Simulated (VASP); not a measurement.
# Ti6C in VASP: a series of runs

Ti6C is run at these levels: PBE; tasks: single point.

Program: VASP 6.6.1. These are calculated values, not measurements. Logs are shortened: lines on timing, memory, paths and dates and some standing lists are left out, and cuts for length are marked.

### Step 1. The cell of the first run

The cell holds a slab with vacuum, 7 atoms: a = 2.832 Å, b = 4.579 Å, c = 22.051 Å, α = 90.00°, β = 90.00°, γ = 90.00°.

### Step 2. Single point, PBE

The input, INCAR:

```
SYSTEM = Ti6C
PREC     = Accurate       ! precision mode
ENCUT    = 520            ! plane-wave cutoff, eV
EDIFF    = 1E-7           ! SCF threshold, eV
ISMEAR   = 0              ! smearing method
SIGMA    = 0.1            ! smearing width, eV
LREAL    = .FALSE.        ! projectors in reciprocal space
LASPH    = .TRUE.         ! aspherical terms in the spheres
NELM     = 60             ! most SCF steps
ALGO     = Normal         ! electronic algorithm
ISIF     = 2              ! what is computed and relaxed
LWAVE    = .FALSE.        ! write WAVECAR
LCHARG   = .FALSE.        ! write CHGCAR
LDIPOL   = .TRUE.       
IDIPOL   = 3            
DIPOL    = 0.5 0.5 0.356
GGA      = PE             ! functional
NBANDS   = 47             ! bands
```

The input, KPOINTS:

```
regular mesh
0
G
  9 6 1
  0 0 0
```

The input, POSCAR:

```
Ti6C
1.0
    2.8319727860      0.0000000000      0.0000000000
    0.0000000000      4.5793473380      0.0000000000
    0.0000000000      0.0000000000     22.0506909065
Ti C
6 1
Direct
    0.5000000000      0.0000000000      0.1814002118
    0.0000000000      0.5000000000      0.2413504290
    0.5000000000      0.0000000000      0.3013006462
    0.5000000000      0.5000000000      0.3625816208
    0.0000000000      0.0000000000      0.4208167734
    0.5000000000      0.5000000000      0.4784743912
    0.8333333333      1.0000000000      0.5029177881
```

Potentials or basis: VASP PAW PBE potentials, release 64 (Ti_sv, C).

The run is started by

```console
$ cat potpaw_PBE.64/Ti_sv/POTCAR potpaw_PBE.64/C/POTCAR > POTCAR
$ mpirun -np 1 vasp_std > vasp.out
```

OUTCAR:

```text
SYSTEM = Ti6C
   PREC = Accurate
   ENCUT = 520
   EDIFF = 1E-7
   ISMEAR = 0
   LREAL = .FALSE.
   LASPH = .TRUE.
   NELM = 60
   ISIF = 2
   GGA = PE

 ion  position               nearest neighbor table
   1  0.500  0.000  0.181-   3 2.64
   2  0.000  0.500  0.241-
   3  0.500  0.000  0.301-   1 2.64   4 2.66   4 2.66
   4  0.500  0.500  0.363-   6 2.56   3 2.66   3 2.66
   5  0.000  0.000  0.421-   7 1.87
   6  0.500  0.500  0.478-   4 2.56
   7  0.833  0.000  0.503-   5 1.87

  LATTYP: Found a simple orthorhombic cell.
 ALAT       =     2.8319727860
 B/A-ratio  =     1.6170167173
 C/A-ratio  =     7.7863357358

  Lattice vectors:

 A1 = (   2.8319727860,   0.0000000000,   0.0000000000)
 A2 = (   0.0000000000,   4.5793473380,   0.0000000000)
 A3 = (   0.0000000000,   0.0000000000,  22.0506909065)

Analysis of symmetry for initial positions (statically):
=====================================================================
 Subroutine PRICEL returns:
 Original cell was already a primitive cell.

 Routine SETGRP: Setting up the symmetry group for a
 simple orthorhombic supercell.

 Subroutine GETGRP returns: Found  2 space group operations
 (whereof  2 operations were pure point group operations)
 out of a pool of  8 trial point group operations.

The static configuration has the point symmetry C_1h.

Analysis of symmetry for dynamics (positions and initial velocities):
=====================================================================
 Subroutine PRICEL returns:
 Original cell was already a primitive cell.

 Routine SETGRP: Setting up the symmetry group for a
 simple orthorhombic supercell.

 Subroutine GETGRP returns: Found  2 space group operations
 (whereof  2 operations were pure point group operations)
 out of a pool of  8 trial point group operations.

The dynamic configuration has the point symmetry C_1h.

 Subroutine INISYM returns: Found  2 space group operations
 (whereof  2 operations are pure point group operations),
 and found     1 'primitive' translations

----------------------------------------------------------------------------------------

                                     Primitive cell

  volume of cell :     285.9663

  direct lattice vectors                    reciprocal lattice vectors
     2.831972786  0.000000000  0.000000000     0.353110738  0.000000000  0.000000000
     0.000000000  4.579347338  0.000000000     0.000000000  0.218371730  0.000000000
     0.000000000  0.000000000 22.050690907     0.000000000  0.000000000  0.045350053

  length of vectors
     2.831972786  4.579347338 22.050690907     0.353110738  0.218371730  0.045350053

  position of ions in fractional coordinates (direct lattice)
     0.500000000  0.000000000  0.181400212
     0.000000000  0.500000000  0.241350429
     0.500000000  0.000000000  0.301300646
     0.500000000  0.500000000  0.362581621
     0.000000000  0.000000000  0.420816773
     0.500000000  0.500000000  0.478474391
     0.833333333  0.000000000  0.502917788

  ion indices of the primitive-cell ions
   primitive index   ion index
                 1           1
                 2           2
                 3           3
                 4           4
                 5           5
                 6           6
                 7           7

----------------------------------------------------------------------------------------

 KPOINTS: regular mesh

Automatic generation of k-mesh.
 Grid dimensions read from file:
 generate k-points for:    9    6    1

 Generating k-lattice:

  Cartesian coordinates                     Fractional coordinates (reciprocal lattice)
     0.039234526  0.000000000  0.000000000     0.111111111  0.000000000  0.000000000
     0.000000000  0.036395288  0.000000000     0.000000000  0.166666667  0.000000000
     0.000000000  0.000000000  0.045350053     0.000000000  0.000000000  1.000000000

  Length of vectors
     0.039234526  0.036395288  0.045350053

  Shift w.r.t. Gamma in fractional coordinates (k-lattice)
     0.000000000  0.000000000  0.000000000

 Subroutine IBZKPT returns following result:
 ===========================================

 Found     20 irreducible k-points:

 Following reciprocal coordinates:
            Coordinates               Weight
  0.000000  0.000000  0.000000      1.000000
  0.111111  0.000000  0.000000      2.000000
  0.222222  0.000000  0.000000      2.000000
  0.333333  0.000000  0.000000      2.000000
  0.444444  0.000000  0.000000      2.000000
  0.000000  0.166667  0.000000      2.000000
[... 12 lines left out ...]
  0.333333  0.500000  0.000000      2.000000
  0.444444  0.500000  0.000000      2.000000
   k-points           NKPTS =     20   k-points in BZ     NKDIM =     20   number of bands    NBANDS=     47
   number of dos      NEDOS =    301   number of ions     NIONS =      7
   total plane-waves  NPLWV = 145152
   dimension x,y,z NGX =    24 NGY =   36 NGZ =  168
   dimension x,y,z NGXF=    48 NGYF=   72 NGZF=  336
   ions per type =               6   1
   NGX,Y,Z   is equivalent  to a cutoff of  14.09, 13.07, 12.67 a.u.
   NGXF,Y,Z  is equivalent  to a cutoff of  28.18, 26.14, 25.33 a.u.
 SYSTEM =  Ti6C
   PREC   = accura    normal or accurate (medium, high low for compatibility)
   ISTART =      0    job   : 0-new  1-cont  2-samecut
   ICHARG =      2    charge: 1-file 2-atom 10-const
   ISPIN  =      1    spin polarized calculation?
   LNONCOLLINEAR =      F non collinear calculations
   LSORBIT =      F    spin-orbit coupling
   LASPH  =      T    aspherical Exc in radial PAW
   ENCUT  =  520.0 eV  38.22 Ry    6.18 a.u.   5.27  8.51 41.00*2*pi/ulx,y,z
   NELM   =     60;   NELMIN=  2; NELMDL= -5     # of ELM steps
   EDIFF  = 0.1E-06   stopping-criterion for ELM
   LREAL  =      F    real-space projection
   EDIFFG = 0.1E-05   stopping-criterion for IOM
   NSW    =      0    number of steps for IOM
   IBRION =     -1    ionic relax: 0-MD 1-quasi-New 2-CG
   NFREE  =      0    steps in history (QN), initial steepest desc. (CG)
   ISIF   =      2    stress and relaxation
   ISYM   =      2    0-nonsym 1-usesym 2-fastsym
   POTIM  = 0.5000    time-step for ionic-motion
   TEBEG  =    0.0;   TEEND  =   0.0 temperature during run
   PSTRESS=    0.0 pullay stress
   NELECT =      76.0000    total number of electrons
   NUPDOWN=      -1.0000    fix difference up-down
   EMIN   =  10.00;   EMAX   =-10.00  energy-range for DOS
   EFERMI =   0.00;   METHOD = LEGACY
   ISMEAR =     0;   SIGMA  =   0.10  broadening in eV -4-tet -1-fermi 0-gaus
   EFERMI_NEDOS =   21; number of points for ismear=-14 and -15
   IALGO  =     38    algorithm
   IMIX   =      4    mixing-type and parameters
     AMIX     =   0.40;   BMIX     =  1.00
     AMIX_MAG =   1.60;   BMIX_MAG =  1.00
  volume/ion in A,a.u.               =      40.85       275.69
  Fermi-wavevector in a.u.,A,eV,Ry     =   1.052546  1.989023 15.073256  1.107853
  Thomas-Fermi vector in A             =   2.187633
   LORBIT       =      0    0 simple, 1 ext, 2 COOP (PROOUT), +10 PAW based schemes
   GGA     = PE    functional components
   LHFCALC =     F    Hartree Fock is set to
   AEXX    =    0.0000 exact exchange contribution
   IVDW    =     0    specifies the selected vdW correction
   LEPSILON=     F    determine dielectric tensor
   LRPA    =     F    only Hartree local field effects (RPA)
 non-spin polarized calculation
 Gauss-broadening in eV      SIGMA  =   0.10
  energy-cutoff  :      520.00
  volume of cell :      285.97
 maximum number of plane-waves:      7748
 NGX is ok and might be reduce to    24

 dipolmoment           0.000000      0.000000     -0.035717 electrons x Angstroem

 number of electron      75.9999999 magnetization

 dipolmoment           0.000000      0.000000      0.129293 electrons x Angstroem

 Free energy of the ion-electron system (eV)
  ---------------------------------------------------
  ext. energy  EPLUGINS =         0.00000000
  ---------------------------------------------------
  free energy    TOTEN  =       -51.30363472 eV

  energy without entropy =      -51.26059875  energy(sigma->0) =      -51.28211674

 E-fermi :   0.5684     XC(G=0):  -5.3821

 val. band max:        0.5471118796   @ k =   0.1111   0.3333   0.0000
 cond. band min:       0.5749676420   @ k =   0.3333   0.5000   0.0000
 fundamental gap:      0.0278557625
 Fermi energy:         0.5683974904

 k-point     1 :       0.0000    0.0000    0.0000
  band No.  band energies     occupation
      1     -56.6492      2.00000
      2     -56.3833      2.00000
      3     -56.2643      2.00000
      4     -56.0168      2.00000
      5     -55.8481      2.00000
      6     -55.6499      2.00000
[... 39 lines left out ...]
     46       1.8639      0.00000
     47       2.1307      0.00000

 k-point     2 :       0.1111    0.0000    0.0000
  band No.  band energies     occupation
      1     -56.6428      2.00000
      2     -56.3762      2.00000
      3     -56.2586      2.00000
      4     -56.0106      2.00000
      5     -55.8416      2.00000
      6     -55.6441      2.00000
[... 39 lines left out ...]
     46       1.8180      0.00000
     47       2.0365      0.00000

 k-point     3 :       0.2222    0.0000    0.0000
  band No.  band energies     occupation
      1     -56.6266      2.00000
      2     -56.3581      2.00000
      3     -56.2441      2.00000
      4     -55.9947      2.00000
      5     -55.8251      2.00000
      6     -55.6292      2.00000
[... 839 lines left out ...]
     46       1.7353      0.00000
     47       1.9949      0.00000

 k-point    20 :       0.4444    0.5000    0.0000
  band No.  band energies     occupation
      1     -56.5959      2.00000
      2     -56.3233      2.00000
      3     -56.2171      2.00000
      4     -55.9459      2.00000
      5     -55.8130      2.00000
      6     -55.6011      2.00000
[... 39 lines left out ...]
     46       1.6836      0.00000
     47       1.9397      0.00000

------------------------ aborting loop because EDIFF is reached ----------------------------------------

 vacuum level on the upper side and lower side of the slab       (xc-potential included)         0.775        -1.018

  FORCE on cell =-STRESS in cart. coord.  units (eV):
  Direction    XX          YY          ZZ          XY          YZ          ZX
  --------------------------------------------------------------------------------------
  -------------------------------------------------------------------------------------
  Total       -2.2359153    -11.1219181      1.5796259      0.0000000      0.0000000     -1.7052683
  in kB      -12.5271150    -62.3125339      8.8501364      0.0000000      0.0000000     -9.5540706
  external PRESSURE =     -21.9965042 kB  Pullay stress =       0.0000000 kB

 VOLUME and BASIS-vectors are now :
 -----------------------------------------------------------------------------
  energy-cutoff  :      520.00
  volume of cell :      285.97
      direct lattice vectors                 reciprocal lattice vectors
     2.831972786  0.000000000  0.000000000     0.353110738  0.000000000  0.000000000
     0.000000000  4.579347338  0.000000000     0.000000000  0.218371730  0.000000000
     0.000000000  0.000000000 22.050690907     0.000000000  0.000000000  0.045350053

 POSITION                                       TOTAL-FORCE (eV/Angst)
 -----------------------------------------------------------------------------------
      1.41599      0.00000      4.00000        -0.015610      0.000000      0.336521
      0.00000      2.28967      5.32194         0.002692      0.000000      0.241672
      1.41599      0.00000      6.64389        -0.038916      0.000000     -0.565103
      1.41599      2.28967      7.99518         0.000392      0.000000     -0.480040
      0.00000      0.00000      9.27930         0.995965      0.000000     -1.272797
      1.41599      2.28967     10.55069         0.313716      0.000000      1.691556
      2.35998      0.00000     11.08968        -1.258240      0.000000      0.048191
 -----------------------------------------------------------------------------------
    total drift:                               -0.000032      0.000000     -0.000167

  FREE ENERGIE OF THE ION-ELECTRON SYSTEM (eV)
  ---------------------------------------------------
  free  energy   TOTEN  =       -51.3036347223 eV

  energy  without entropy=      -51.2605987478  energy(sigma->0) =      -51.28211674

 vacuum level on the upper side and lower side of the slab         5.680         3.836
```

Run time: 6.1 min. Hardware: 1 thread of Intel Xeon 6975P-C (Granite Rapids), shared host; peak memory 0.46 GiB.

Results:

| Property | Result |
| --- | --- |
| Free energy | -51.3036 eV |
| Largest force | 1.720 eV/Å |
| Band gap on the k mesh | zero (bands 38 and 39 overlap by 0.09 eV) |

Forces in eV/Å, atoms in the order of the input:
```
Ti  -0.016  0.000  0.337
Ti   0.003  0.000  0.242
Ti  -0.039  0.000 -0.565
Ti   0.000  0.000 -0.480
Ti   0.996  0.000 -1.273
Ti   0.314  0.000  1.692
C   -1.258  0.000  0.048
```

### Step 3. Single point, PBE

The input, INCAR:

```
SYSTEM = Ti6C
ALGO = Normal ; DIPOL = 0.5 0.5 0.356
EDIFF = 1E-7 ; ENCUT = 520
GGA = PE ; IDIPOL = 3
ISIF = 2 ; ISMEAR = 0
LASPH = .TRUE. ; LCHARG = .TRUE.
LDIPOL = .TRUE. ; LELF = .TRUE.
LREAL = .FALSE. ; LVACPOTAV = .TRUE.
LVHAR = .TRUE. ; LWAVE = .FALSE.
NBANDS = 47 ; NELM = 60
PREC = Accurate ; SIGMA = 0.1
```

The input, KPOINTS:

```
k-points
0
G
  9 6 1
  0 0 0
```

Edit POSCAR of step 2 so:

```diff
@@ -14,2 +14,2 @@
     0.5000000000      0.5000000000      0.4784743912
-    0.8333333333      1.0000000000      0.5029177881
+    1.0000000000      0.9000000000      0.5030837557
```

Potentials or basis: VASP PAW PBE potentials, release 64 (Ti_sv, C).

The run is started by

```console
$ cat potpaw_PBE.64/Ti_sv/POTCAR potpaw_PBE.64/C/POTCAR > POTCAR
$ mpirun -np 1 vasp_std > vasp.out
```

Wall time 6.6 min (1 thread of Intel Xeon 6975P-C (Granite Rapids), shared host); peak memory 0.46 GiB.

It converged, with:

```yaml
Free_energy: -51.3286 eV
Largest_force: 2.165 eV/Å
Band_gap_on_the_k_mesh: zero (bands 38 and 39 overlap by 0.11 eV)
```

Forces on the atoms (eV/Å):
```
Ti   0.000  0.047  0.346
Ti   0.000 -0.056  0.265
Ti   0.000 -0.012 -0.690
Ti   0.000 -0.045 -0.496
Ti   0.000  0.400 -1.296
Ti   0.000  1.170  1.821
C    0.000 -1.504  0.050
```

Levels at points of the mesh, in eV from the Fermi level:
```csv
k point,band 34,band 35,band 36,band 37,band 38,band 39,band 40,band 41,band 42,band 43
"(0.00, 0.00, 0.00)",-0.69,-0.51,-0.42,-0.17,-0.06,0.11,0.25,0.41,0.72,0.74
"(0.00, 0.50, 0.00)",-0.44,-0.42,-0.24,-0.17,-0.10,0.25,0.31,0.47,0.48,0.63
```

### Step 4. Single point, PBE

The input, INCAR:

```
ALGO = Normal
DIPOL = 0.5 0.5 0.359
EDIFF = 1E-6
ENCUT = 520
GGA = PE
IDIPOL = 3
ISIF = 2
ISMEAR = 0
LASPH = True
LCHARG = False
LDIPOL = True
LREAL = False
LWAVE = False
NBANDS = 47
NELM = 80
PREC = Accurate
SIGMA = 0.1
```

The input, KPOINTS:

```
k-points
0
Gamma
  9 6 1
```

Edit POSCAR of step 3 so:

```diff
@@ -14,2 +14,2 @@
     0.5000000000      0.5000000000      0.4784743912
-    1.0000000000      0.9000000000      0.5030837557
+    1.0000000000      0.6000000000      0.5294337369
```

The run is started by

```console
$ cat potpaw_PBE.64/Ti_sv/POTCAR potpaw_PBE.64/C/POTCAR > POTCAR
$ mpirun -np 1 vasp_std > vasp.out
```

Wall time 5.9 min (1 thread of Intel Xeon 6975P-C (Granite Rapids), shared host); peak memory 0.46 GiB.

Results (log left out):

```
Free energy            : -50.4400 eV
Largest force          : 0.595 eV/Å
Band gap on the k mesh : zero (bands 38 and 39 overlap by 0.10 eV)
```

Forces on the atoms (eV/Å):
```
Ti   0.000  0.007  0.387
Ti   0.000 -0.001  0.020
Ti   0.000 -0.043 -0.307
Ti   0.000  0.080 -0.427
Ti   0.000 -0.457 -0.247
Ti   0.000 -0.179  0.534
C    0.000  0.594  0.040
```

Levels at points of the mesh, in eV from the Fermi level:
```tsv
k point	band 36	band 37	band 38	band 39	band 40	band 41
(0.00, 0.00, 0.00)	-0.56	-0.48	-0.18	0.06	0.22	0.38
(0.00, 0.50, 0.00)	-0.47	-0.31	-0.25	0.13	0.26	0.37
```

### Step 5. The runs side by side

```tsv
cell	gap on the mesh (eV)	largest force (eV/Å)
as given, atomic positions A	none	1.72
as given, atomic positions B	none	2.16
as given, atomic positions C	none	0.60
```

Alike in all rows: task single point; level PBE; potentials or basis VASP PAW PBE potentials, release 64 (Ti_sv, C); no spin polarisation; k mesh 9 × 6 × 1; cutoff (eV) 520; smearing gaussian 0.1 eV.

Total energies depend on the potentials used, so only differences within one code and one set of settings carry meaning.

The gap in the log of VASP goes by the Fermi energy; the results here count the filled bands.